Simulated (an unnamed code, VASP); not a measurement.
**GaAs in VASP and in the unnamed code**

```
Ga As
1.0
     0.08251    2.83060    2.83060
     2.83060    0.08251    2.83060
     2.83060    2.83060    0.08251
Ga As
1 1
Direct
  0.00206 0.00206 0.00206
  0.24794 0.24794 0.24794
```

Change from the starting cell: epitaxial_111 strain -3.0%.

Alike in both runs: task single point; functional PBE; k mesh 8 × 8 × 8; occupations fermi-dirac, width 0.02 eV; no spin polarisation.

```csv
,VASP,unnamed code
version,VASP 6.6.1,unnamed code
potentials or method,"VASP PAW PBE potentials, release 64 (Ga_d, As_d)","plane waves, PAW"
plane-wave cutoff (eV),510,420
valence electrons in the cell,28,28
```

```csv
,VASP,unnamed code,unnamed code less VASP
pressure (GPa),6.6,6.7,+0.04
"traceless stress, the component that is largest in VASP (GPa)",-1.82,-1.82,-0.004
rms of the force components (eV/Å),0.019,0.020,+0.0006
```

Atom by atom the forces differ by 0.001 eV/Å (rms over components).

How long it took:

- unnamed code: 2 s of wall time on 2 threads of an AMD EPYC 7R13 (Zen 3), started by `dft run input.yaml --threads 2 --pin off --max-ram 29491MiB --backend cpu --events-out ev --progress --plain --runs-dir out`.

Each time is that of a single run on a host shared with other jobs, which can slow it. A time includes anything else that the run computed. The unnamed code was a development build.
